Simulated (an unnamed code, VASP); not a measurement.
## TiS2 in VASP and in the unnamed code

Contents of INCAR:

```
PREC     = Accurate       # precision mode
ENCUT    = 400            # plane-wave cutoff, eV
EDIFF    = 1E-6           # SCF threshold, eV
ISMEAR   = 0              # smearing method
SIGMA    = 0.04           # smearing width, eV
LREAL    = False          # projectors in reciprocal space
LASPH    = True           # aspherical terms in the spheres
NELM     = 120            # most SCF steps
ALGO     = Normal         # electronic algorithm
ISIF     = 2              # what is computed and relaxed
LWAVE    = False          # write WAVECAR
LCHARG   = True           # write CHGCAR
LDIPOL   = True         
IDIPOL   = 3            
DIPOL    = 0.5 0.5 0.427
GGA      = RE             # functional
IVDW     = 12             # dispersion correction
LELF     = True           # ELF
LVHAR    = True         
LVACPOTAV= True         
NBANDS   = 19             # bands
GGA_COMPAT= False        
NELMDL   = -8
```

KPOINTS

```
regular mesh
0
Gamma
  12 12 1
```

Contents of POSCAR:

```
TiS2
1.0
    3.3670971663      0.0000000000      0.0000000000
   -1.6835485832      2.9159916831      0.0000000000
    0.0000000000      0.0000000000     21.0600000000
S Ti
2 1
Direct
    0.3333333333      0.6666666667      0.3590197102
    0.6666666667      0.3333333333      0.4950567020
    0.0000000000      0.0000000000      0.4270654409
```

Input for the unnamed code:

```yaml
crystal:
  lattice:
    - [3.3670971663, 0.0, 0.0]
    - [-1.6835485832, 2.9159916831, 0.0]
    - [0.0, 0.0, 21.06]
  atoms:
    - { symbol: S, position: [0.3333333333, 0.6666666667, 0.3590197102] }
    - { symbol: Ti, position: [0.0, 0.0, 0.4270654409] }
    - { symbol: S, position: [0.6666666667, 0.3333333333, 0.495056702] }
basis:
  ecutwfc: 420
kpoints:
  mp_grid: { grid: [12, 12, 1] }
hamiltonian:
  xc: revpbe
  dispersion: d3bj
  pseudopotentials: { kind: paw, paw: { folder: soft_1 } }
scf:
  occupations: { method: gaussian, width: 0.04 }
  n_extra_bands: 7
  max_iter: 160
output:
  forces: true
  eigenvalues: true
  write_density: true
  write_potential: true
  elf: true
  volumetric_format: npy
efield:
  axis: 3
  dipole_correction: true
```

Alike in both runs: task single point; functional revPBE; dispersion D3(BJ); k mesh 12 × 12 × 1; occupations gaussian, width 0.04 eV; no spin polarisation.

```csv
,VASP,unnamed code
version,VASP 6.6.1,unnamed code
potentials or method,"VASP PAW PBE potentials, release 64 (S, Ti_sv), cutoff 400 eV","scalar-relativistic, plane waves, PAW"
valence electrons in the cell,24,24
```

|  | VASP | unnamed code | unnamed code less VASP |
| --- | --- | --- | --- |
| gap on the k mesh at the Fermi level (eV) | none | none | - |
| rms of the force components (eV/Å) | 0.026 | 0.020 | -0.0067 |

VASP's potentials were made for PBE, not for revPBE. A gap of «none» marks a metal or a gap that the smearing closes. The unnamed code's warnings: xc potential rough in thin density.

Run times:

- unnamed code: 6.3 s of wall time on 2 threads of an Intel Xeon Platinum 8488C (Sapphire Rapids), started by `dft run input.yaml --threads 2 --pin off --max-ram 5120MiB --backend cpu --events-out ev --progress --plain --runs-dir out`.

Each time is that of a single run on a shared host, so it is rough. A run may also have computed things that aren't shown. The unnamed code was a development build.
